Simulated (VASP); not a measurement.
# Si16O31 (a cell with a defect) in VASP: single point with PBE

Aim: the single point of Si16O31 (a cell with a defect) with PBE.

Everything below comes from runs of VASP 6.6.1. Logs are shortened: lines on timing, memory, paths and dates and some standing lists are left out, and cuts for length are marked.

**1. The cell of the first run**

The cell holds a defect, 47 atoms: a = 10.067 Å, b = 8.755 Å, c = 8.212 Å, α = 90.00°, β = 90.00°, γ = 90.00°.

**2. Single point, PBE**

Input file INCAR:

```
SYSTEM = Si16O31
ALGO = Normal ; EDIFF = 1E-6
ENCUT = 520 ; GGA = PE
GGA_COMPAT = .FALSE. ; ISIF = 2
ISMEAR = 0 ; KPAR = 2
LASPH = .TRUE. ; LCHARG = .TRUE.
LREAL = Auto ; LVHAR = .TRUE.
LWAVE = .FALSE. ; NBANDS = 154
NCORE = 2 ; NELECT = 252.0
NELM = 120 ; PREC = Accurate
SIGMA = 0.05
```

Input file KPOINTS:

```
k-points
0
G
  2 2 2
  0 0 0
```

Input file POSCAR:

```
Si16O31
1.0
  -10.0670000000      0.0000000000      0.0000000000
    0.0000000000     -8.7549000000      0.0000000000
    0.0000000000      0.0000000000      8.2118000000
Si O
16 31
Direct
    0.4515565864      0.3345254878      0.5607829137
    0.5517333724      0.6650499914      0.0690066767
    0.5517333724      0.3349500086      0.9309933233
    0.4515565864      0.6654745122      0.4392170863
    0.2092828269      0.8356672572      0.5655094384
    0.2949636288      0.1695462191      0.0608454126
    0.2949636288      0.8304537809      0.9391545874
    0.2092828269      0.1643327428      0.4344905616
    0.9608111685      0.3234524374      0.5482612557
    0.0483096112      0.6322345073      0.0939329198
    0.0483096112      0.3677654927      0.9060670802
    0.9608111685      0.6765475626      0.4517387443
    0.6975027320      0.8369286434      0.5828805881
    0.8025007380      0.1710106677      0.0461432541
    0.8025007380      0.8289893323      0.9538567459
    0.6975027320      0.1630713566      0.4171194119
    0.5071744281      0.6457630058      0.2571722638
    0.5071744281      0.3542369942      0.7428277362
    0.3989609287      0.5000000000      0.5000000000
    0.6016098299      0.5000000000      0.0000000000
    0.5687871947      0.2753495738      0.4399164056
    0.4266984683      0.7209373651      0.9606706523
    0.4266984683      0.2790626349      0.0393293477
    0.5687871947      0.7246504262      0.5600835944
    0.2770750768      0.1540838627      0.2576930292
    0.2770750768      0.8459161373      0.7423069708
    0.1577293794      0.0000000000      0.5000000000
    0.3404645080      0.0000000000      0.0000000000
    0.3249903153      0.7799170585      0.4379844209
    0.1676679845      0.2338937947      0.9693118876
    0.3249903153      0.2200829415      0.5620155791
   -0.0031038918      0.7298586407      0.2706587973
   -0.0031038918      0.2701413593      0.7293412027
    0.9259288603      0.5000000000      0.5000000000
    0.1676679845      0.7661062053      0.0306881124
    0.0824445539      0.2768303317      0.4242489215
    0.9186891077      0.7053485156      0.9663303033
    0.9186891077      0.2946514844      0.0336696967
    0.0824445539      0.7231696683      0.5757510785
    0.7309800231      0.1526542725      0.2259853206
    0.7309800231      0.8473457275      0.7740146794
    0.6559378969      0.0000000000      0.5000000000
    0.8537747609      0.0000000000      0.0000000000
    0.8251485949      0.7711213246      0.4911456174
    0.6749093981      0.2160881115      0.9287517342
    0.6749093981      0.7839118885      0.0712482658
    0.8251485949      0.2288786754      0.5088543826
```

Potentials or basis: VASP PAW PBE potentials, release 64 (Si, O).

Run with:

```console
> cat potpaw_PBE.64/Si/POTCAR potpaw_PBE.64/O/POTCAR > POTCAR
> mpirun -np 4 vasp_std > vasp.out
```

OUTCAR:

```text
SYSTEM = Si16O31
   EDIFF = 1E-6
   ENCUT = 520
   GGA = PE
   ISIF = 2
   ISMEAR = 0
   LASPH = .TRUE.
   LREAL = Auto
   NELECT = 252.0
   NELM = 120
   PREC = Accurate

 ion  position               nearest neighbor table
   1  0.452  0.335  0.561-  18 1.61  31 1.62  19 1.62  21 1.63   8 3.04   4 3.06  16 3.13
   2  0.552  0.665  0.069-  22 1.62  17 1.62  46 1.62  20 1.63  15 3.05   3 3.10
   3  0.552  0.335  0.931-  23 1.62  18 1.62  45 1.62  20 1.63  14 3.05   2 3.10
   4  0.452  0.665  0.439-  17 1.61  29 1.62  19 1.62  24 1.63   5 3.04   1 3.06  13 3.13
   5  0.209  0.836  0.566-  26 1.61  39 1.61  27 1.62  29 1.64  12 3.01   4 3.04   8 3.07
   6  0.295  0.170  0.061-  30 1.59  28 1.63  25 1.63  23 1.65   7 3.13
   7  0.295  0.830  0.939-  35 1.59  28 1.63  26 1.63  22 1.65   6 3.13
   8  0.209  0.164  0.434-  25 1.61  36 1.61  27 1.62  31 1.64   9 3.01   1 3.04   5 3.07
   9  0.961  0.323  0.548-  33 1.60  47 1.63  34 1.63  36 1.64   8 3.01  11 3.09
  10  0.048  0.632  0.094-  35 1.76  32 1.76  37 1.79  11 2.78  12 3.09
  11  0.048  0.368  0.906-  30 1.76  33 1.76  38 1.79  10 2.78   9 3.09
  12  0.961  0.677  0.452-  32 1.60  44 1.63  34 1.63  39 1.64   5 3.01  10 3.09
  13  0.698  0.837  0.583-  44 1.60  41 1.61  42 1.64  24 1.64   4 3.13
  14  0.803  0.171  0.046-  38 1.60  43 1.63  40 1.65  45 1.65   3 3.05  15 3.09
  15  0.803  0.829  0.954-  37 1.60  43 1.63  41 1.65  46 1.65   2 3.05  14 3.09
  16  0.698  0.163  0.417-  47 1.60  40 1.61  42 1.64  21 1.64   1 3.13
  17  0.507  0.646  0.257-   4 1.61   2 1.62
  18  0.507  0.354  0.743-   1 1.61   3 1.62
  19  0.399  0.500  0.500-   1 1.62   4 1.62
  20  0.602  0.500  0.000-   2 1.63   3 1.63
  21  0.569  0.275  0.440-   1 1.63  16 1.64
  22  0.427  0.721  0.961-   2 1.62   7 1.65
[... 23 lines left out ...]
  46  0.675  0.784  0.071-   2 1.62  15 1.65
  47  0.825  0.229  0.509-  16 1.60   9 1.63

  LATTYP: Found a simple orthorhombic cell.
 ALAT       =     8.2118000000
 B/A-ratio  =     1.0661365352
 C/A-ratio  =     1.2259187998

  Lattice vectors:

 A1 = (   0.0000000000,   0.0000000000,  -8.2118000000)
 A2 = (   0.0000000000,  -8.7549000000,   0.0000000000)
 A3 = ( -10.0670000000,   0.0000000000,   0.0000000000)

Analysis of symmetry for initial positions (statically):
=====================================================================
 Subroutine PRICEL returns:
 Original cell was already a primitive cell.

 Routine SETGRP: Setting up the symmetry group for a
 simple orthorhombic supercell.

 Subroutine GETGRP returns: Found  2 space group operations
 (whereof  2 operations were pure point group operations)
 out of a pool of  8 trial point group operations.

The static configuration has the point symmetry C_2 .

Analysis of symmetry for dynamics (positions and initial velocities):
=====================================================================
 Subroutine PRICEL returns:
 Original cell was already a primitive cell.

 Routine SETGRP: Setting up the symmetry group for a
 simple orthorhombic supercell.

 Subroutine GETGRP returns: Found  2 space group operations
 (whereof  2 operations were pure point group operations)
 out of a pool of  8 trial point group operations.

The dynamic configuration has the point symmetry C_2 .

 Subroutine INISYM returns: Found  2 space group operations
 (whereof  2 operations are pure point group operations),
 and found     1 'primitive' translations

----------------------------------------------------------------------------------------

                                     Primitive cell

  volume of cell :     723.7517

  direct lattice vectors                    reciprocal lattice vectors
   -10.067000000  0.000000000  0.000000000    -0.099334459  0.000000000  0.000000000
     0.000000000 -8.754900000  0.000000000     0.000000000 -0.114221750  0.000000000
     0.000000000  0.000000000  8.211800000     0.000000000  0.000000000  0.121775981

  length of vectors
    10.067000000  8.754900000  8.211800000     0.099334459  0.114221750  0.121775981

  position of ions in fractional coordinates (direct lattice)
     0.451556586  0.334525488  0.560782914
     0.551733372  0.665049991  0.069006677
     0.551733372  0.334950009  0.930993323
     0.451556586  0.665474512  0.439217086
     0.209282827  0.835667257  0.565509438
     0.294963629  0.169546219  0.060845413
[... 39 lines left out ...]
     0.674909398  0.783911889  0.071248266
     0.825148595  0.228878675  0.508854383

  ion indices of the primitive-cell ions
   primitive index   ion index
                 1           1
                 2           2
                 3           3
                 4           4
                 5           5
                 6           6
[... 39 lines left out ...]
                46          46
                47          47

----------------------------------------------------------------------------------------

 KPOINTS: k-points

Automatic generation of k-mesh.
 Grid dimensions read from file:
 generate k-points for:    2    2    2

 Generating k-lattice:

  Cartesian coordinates                     Fractional coordinates (reciprocal lattice)
    -0.049667230  0.000000000  0.000000000     0.500000000  0.000000000  0.000000000
     0.000000000 -0.057110875  0.000000000     0.000000000  0.500000000  0.000000000
     0.000000000  0.000000000  0.060887990     0.000000000  0.000000000  0.500000000

  Length of vectors
     0.049667230  0.057110875  0.060887990

  Shift w.r.t. Gamma in fractional coordinates (k-lattice)
     0.000000000  0.000000000  0.000000000

 Subroutine IBZKPT returns following result:
 ===========================================

 Found      8 irreducible k-points:

 Following reciprocal coordinates:
            Coordinates               Weight
  0.000000  0.000000  0.000000      1.000000
  0.500000  0.000000  0.000000      1.000000
  0.000000  0.500000  0.000000      1.000000
  0.500000  0.500000  0.000000      1.000000
  0.000000  0.000000  0.500000      1.000000
  0.500000  0.000000  0.500000      1.000000
  0.000000  0.500000  0.500000      1.000000
  0.500000  0.500000  0.500000      1.000000
   k-points           NKPTS =      8   k-points in BZ     NKDIM =      8   number of bands    NBANDS=    154
   number of dos      NEDOS =    301   number of ions     NIONS =     47
   total plane-waves  NPLWV = 358400
   dimension x,y,z NGX =    80 NGY =   70 NGZ =   64
   dimension x,y,z NGXF=   160 NGYF=  140 NGZF=  128
   ions per type =              16  31
   NGX,Y,Z   is equivalent  to a cutoff of  13.21, 13.29, 12.96 a.u.
   NGXF,Y,Z  is equivalent  to a cutoff of  26.42, 26.58, 25.91 a.u.
 SYSTEM =  Si16O31
   PREC   = accura    normal or accurate (medium, high low for compatibility)
   ISTART =      0    job   : 0-new  1-cont  2-samecut
   ICHARG =      2    charge: 1-file 2-atom 10-const
   ISPIN  =      1    spin polarized calculation?
   LNONCOLLINEAR =      F non collinear calculations
   LSORBIT =      F    spin-orbit coupling
   LASPH  =      T    aspherical Exc in radial PAW
   ENCUT  =  520.0 eV  38.22 Ry    6.18 a.u.  18.72 16.28 15.27*2*pi/ulx,y,z
   NELM   =    120;   NELMIN=  2; NELMDL= -5     # of ELM steps
   EDIFF  = 0.1E-05   stopping-criterion for ELM
   LREAL  =      T    real-space projection
   EDIFFG = 0.1E-04   stopping-criterion for IOM
   NSW    =      0    number of steps for IOM
   IBRION =     -1    ionic relax: 0-MD 1-quasi-New 2-CG
   NFREE  =      0    steps in history (QN), initial steepest desc. (CG)
   ISIF   =      2    stress and relaxation
   ISYM   =      2    0-nonsym 1-usesym 2-fastsym
   POTIM  = 0.5000    time-step for ionic-motion
   TEBEG  =    0.0;   TEEND  =   0.0 temperature during run
   PSTRESS=    0.0 pullay stress
   NELECT =     252.0000    total number of electrons
   NUPDOWN=      -1.0000    fix difference up-down
   EMIN   =  10.00;   EMAX   =-10.00  energy-range for DOS
   EFERMI =   0.00;   METHOD = LEGACY
   ISMEAR =     0;   SIGMA  =   0.05  broadening in eV -4-tet -1-fermi 0-gaus
   EFERMI_NEDOS =   21; number of points for ismear=-14 and -15
   IALGO  =     38    algorithm
   IMIX   =      4    mixing-type and parameters
     AMIX     =   0.40;   BMIX     =  1.00
     AMIX_MAG =   1.60;   BMIX_MAG =  1.00
  volume/ion in A,a.u.               =      15.40       103.92
  Fermi-wavevector in a.u.,A,eV,Ry     =   1.151715  2.176426 18.047423  1.326448
  Thomas-Fermi vector in A             =   2.288371
   LORBIT       =      0    0 simple, 1 ext, 2 COOP (PROOUT), +10 PAW based schemes
   GGA     = PE    functional components
   LHFCALC =     F    Hartree Fock is set to
   AEXX    =    0.0000 exact exchange contribution
   IVDW    =     0    specifies the selected vdW correction
   LEPSILON=     F    determine dielectric tensor
   LRPA    =     F    only Hartree local field effects (RPA)
 non-spin polarized calculation
 Gauss-broadening in eV      SIGMA  =   0.05
  energy-cutoff  :      520.00
  volume of cell :      723.75
 maximum number of plane-waves:     19527
 NGX is ok and might be reduce to    80

 number of electron     252.0000062 magnetization

 Free energy of the ion-electron system (eV)
  ---------------------------------------------------
  ext. energy  EPLUGINS =         0.00000000
  ---------------------------------------------------
  free energy    TOTEN  =      -359.24511434 eV

  energy without entropy =     -359.24511434  energy(sigma->0) =     -359.24511434

 E-fermi :   4.6467     XC(G=0):  -8.2175

 val. band max:        4.3762964973   @ k =   0.5000   0.0000   0.0000
 cond. band min:       5.2749410671   @ k =   0.0000   0.0000   0.0000
 fundamental gap:      0.8986445698
 Fermi energy:         4.6467284274

 k-point     1 :       0.0000    0.0000    0.0000
  band No.  band energies     occupation
      1     -19.8670      2.00000
      2     -19.3925      2.00000
      3     -19.3461      2.00000
      4     -19.3301      2.00000
      5     -19.1907      2.00000
      6     -18.8450      2.00000
[... 130 lines left out ...]
    137       8.3938      0.00000
    138       8.4253      0.00000

 k-point     2 :       0.5000    0.0000    0.0000
  band No.  band energies     occupation
      1     -19.8465      2.00000
      2     -19.4691      2.00000
      3     -19.3679      2.00000
      4     -19.2947      2.00000
      5     -19.0932      2.00000
      6     -18.9913      2.00000
[... 976 lines left out ...]
    137       8.4596      0.00000
    138       8.4937      0.00000
 [bands above 138 left out]

------------------------ aborting loop because EDIFF is reached ----------------------------------------

  FORCE on cell =-STRESS in cart. coord.  units (eV):
  Direction    XX          YY          ZZ          XY          YZ          ZX
  --------------------------------------------------------------------------------------
  -------------------------------------------------------------------------------------
  Total       13.3072550     18.4159247     22.8519952      0.0000000     -7.3016119      0.0000000
  in kB       29.4584193     40.7675387     50.5877174      0.0000000    -16.1636599      0.0000000
  external PRESSURE =      40.2712251 kB  Pullay stress =       0.0000000 kB

 VOLUME and BASIS-vectors are now :
 -----------------------------------------------------------------------------
  energy-cutoff  :      520.00
  volume of cell :      723.75
      direct lattice vectors                 reciprocal lattice vectors
   -10.067000000  0.000000000  0.000000000    -0.099334459  0.000000000  0.000000000
     0.000000000 -8.754900000  0.000000000     0.000000000 -0.114221750  0.000000000
     0.000000000  0.000000000  8.211800000     0.000000000  0.000000000  0.121775981

 POSITION                                       TOTAL-FORCE (eV/Angst)
 -----------------------------------------------------------------------------------
     -4.54582     -2.92874      4.60504        -0.001280     -0.013226      0.021313
     -5.55430     -5.82245      0.56667        -0.000239      0.011570      0.027909
     -5.55430     -2.93245      7.64513        -0.000239     -0.011570     -0.027909
     -4.54582     -5.82616      3.60676        -0.001280      0.013226     -0.021313
     -2.10685     -7.31618      4.64385         0.023407     -0.025397      0.007785
     -2.96940     -1.48436      0.49965        -0.029831      0.014178      0.043133
[... 39 lines left out ...]
     -6.79431     -6.86307      0.58508        -0.023280     -0.008630     -0.013043
     -8.30677     -2.00381      4.17861        -0.034636     -0.021320      0.006285
 -----------------------------------------------------------------------------------
    total drift:                                0.015420      0.000001      0.000002

  FREE ENERGIE OF THE ION-ELECTRON SYSTEM (eV)
  ---------------------------------------------------
  free  energy   TOTEN  =      -359.2451143374 eV

  energy  without entropy=     -359.2451143374  energy(sigma->0) =     -359.24511434
```

Run time: 12 min. Hardware: 4 MPI ranks of Oxide Virtual Turin-like, shared host; peak memory 0.6 GiB.

Results:

```
Free energy   : -359.2451 eV
Largest force : 0.064 eV/Å
```

Forces in eV/Å, atoms in the order of the input:
```
Si  -0.001 -0.013  0.021
Si   0.000  0.012  0.028
Si   0.000 -0.012 -0.028
Si  -0.001  0.013 -0.021
Si   0.023 -0.025  0.008
Si  -0.030  0.014  0.043
Si  -0.030 -0.014 -0.043
Si   0.023  0.025 -0.008
Si   0.040 -0.003 -0.050
Si  -0.005 -0.033 -0.008
Si  -0.005  0.033  0.008
Si   0.040  0.003  0.050
Si   0.011 -0.010  0.021
Si   0.018  0.028  0.027
Si   0.018 -0.028 -0.027
Si   0.011  0.010 -0.021
O    0.004 -0.007  0.005
O    0.004  0.007 -0.005
O   -0.009  0.000  0.000
O    0.009  0.000  0.000
O    0.003 -0.003  0.005
O   -0.008  0.001  0.012
O   -0.008 -0.001 -0.012
O    0.003  0.003 -0.005
O    0.004 -0.008 -0.007
O    0.004  0.008  0.007
O   -0.016  0.000  0.000
O    0.010  0.000  0.000
O    0.018 -0.013  0.009
O    0.034 -0.043 -0.018
O    0.018  0.013 -0.009
O   -0.011  0.002 -0.038
O   -0.011 -0.002  0.038
O   -0.006  0.000  0.000
O    0.034  0.043  0.018
O    0.007 -0.005  0.012
O   -0.034  0.043  0.019
O   -0.034 -0.043 -0.019
O    0.007  0.005 -0.012
O   -0.012 -0.007 -0.019
O   -0.012  0.007  0.019
O   -0.005  0.000  0.000
O    0.009  0.000  0.000
O   -0.035  0.021 -0.006
O   -0.023  0.009  0.013
O   -0.023 -0.009 -0.013
O   -0.035 -0.021  0.006
```

Levels at points of the mesh, in eV from the Fermi level:
```
           k point  band 124  band 125  band 126  band 127  band 128  band 129
(0.00, 0.00, 0.00)     -4.40     -3.23     -0.27      0.63      1.86      2.35
(0.50, 0.00, 0.00)     -4.41     -3.23     -0.27      0.85      1.47      2.45
(0.00, 0.50, 0.00)     -4.42     -3.15     -0.33      1.30      1.35      2.15
(0.50, 0.50, 0.00)     -4.42     -3.15     -0.31      1.46      1.64      1.94
(0.00, 0.00, 0.50)     -4.53     -3.20     -0.38      1.32      1.70      2.02
(0.50, 0.00, 0.50)     -4.55     -3.20     -0.37      1.53      1.61      2.00
(0.00, 0.50, 0.50)     -4.54     -3.14     -0.38      1.87      1.87      2.15
(0.50, 0.50, 0.50)     -4.54     -3.14     -0.37      1.92      2.16      2.18
```

Caveat: the cell carries a net charge on a neutralising background, which shifts energy and pressure; the cell is charged against a uniform background, so pressure and absolute levels hang on convention.
